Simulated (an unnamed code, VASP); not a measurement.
## Two plane-wave programs on MgS

Contents of INCAR:

```
PREC     = Accurate       # precision mode
ENCUT    = 600            # plane-wave cutoff, eV
EDIFF    = 1E-6           # SCF threshold, eV
ISMEAR   = 0              # smearing method
SIGMA    = 0.05           # smearing width, eV
LREAL    = False          # projectors in reciprocal space
LASPH    = True           # aspherical terms in the spheres
NELM     = 120            # most SCF steps
ALGO     = Normal         # electronic algorithm
ISIF     = 2              # what is computed and relaxed
LWAVE    = False          # write WAVECAR
LCHARG   = False          # write CHGCAR
GGA      = PE             # functional
NBANDS   = 11             # bands
GGA_COMPAT= False
```

The input KPOINTS:

```
regular mesh
0
Gamma
  8 8 8
```

POSCAR

```
MgS
1.0
    0.0000000000      2.6666912500      2.6016500000
    2.6666912500      0.0000000000      2.6016500000
    2.6666912500      2.6666912500      0.0000000000
Mg S
1 1
Direct
    0.0000000000      0.0000000000      0.0000000000
    0.5000000000      0.5000000000      0.5000000000
```

Input for the unnamed code:

```yaml
crystal:
  lattice:
    - [0.0, 2.66669125, 2.60165]
    - [2.66669125, 0.0, 2.60165]
    - [2.66669125, 2.66669125, 0.0]
  atoms:
    - { symbol: Mg, position: [0.0, 0.0, 0.0] }
    - { symbol: S, position: [0.5, 0.5, 0.5] }
basis:
  ecutwfc: 420
kpoints:
  mp_grid: { grid: [8, 8, 8] }
hamiltonian:
  xc: pbe
scf:
  occupations: { method: gaussian, width: 0.05 }
output:
  forces: true
  stress: true
  eigenvalues: true
```

Change from the starting cell: strain +0.025 along x and y, +0.000 along z, atoms carried along.

Alike in both runs: task single point; functional PBE; k mesh 8 × 8 × 8; occupations gaussian, width 0.05 eV; no spin polarisation.

|  | VASP | unnamed code |
| --- | --- | --- |
| version | VASP 6.6.1 | unnamed code |
| potentials or method | VASP PAW PBE potentials, release 64 (Mg, S) | scalar-relativistic, plane waves, PAW |
| plane-wave cutoff (eV) | 600 | 420 |
| valence electrons in the cell | 8 | 16 |

```tsv
	VASP	unnamed code	unnamed code less VASP
gap on the k mesh at the Fermi level (eV)	2.56	2.58	+0.017
least direct gap on the mesh (eV)	3.30	3.31	+0.013
pressure (GPa)	-2.5	-2.3	+0.26
traceless stress, the component that is largest in VASP (GPa)	1.35	1.36	+0.011
```

VASP's potentials hold 8 valence electrons a cell and the unnamed code's 16, so a difference there can come from the potentials and not from the codes.

Run times:

|  | unnamed code | VASP |
| --- | --- | --- |
| wall time | 0.77 s | not given |
| run on | 1 thread | 1 core |
| processor | virtual AMD Turin (Zen 5) | Intel Xeon 8259CL |
| launch command | `dft run input.yaml --threads 1 --pin off --max-ram 2560MiB --backend cpu --events-out ev --progress --plain --runs-dir out` | `mpirun -np 1 vasp_std > vasp.out` |

Each time is that of a single run on a shared host, so it is rough. A time includes anything else that the run computed. The unnamed code was a development build.
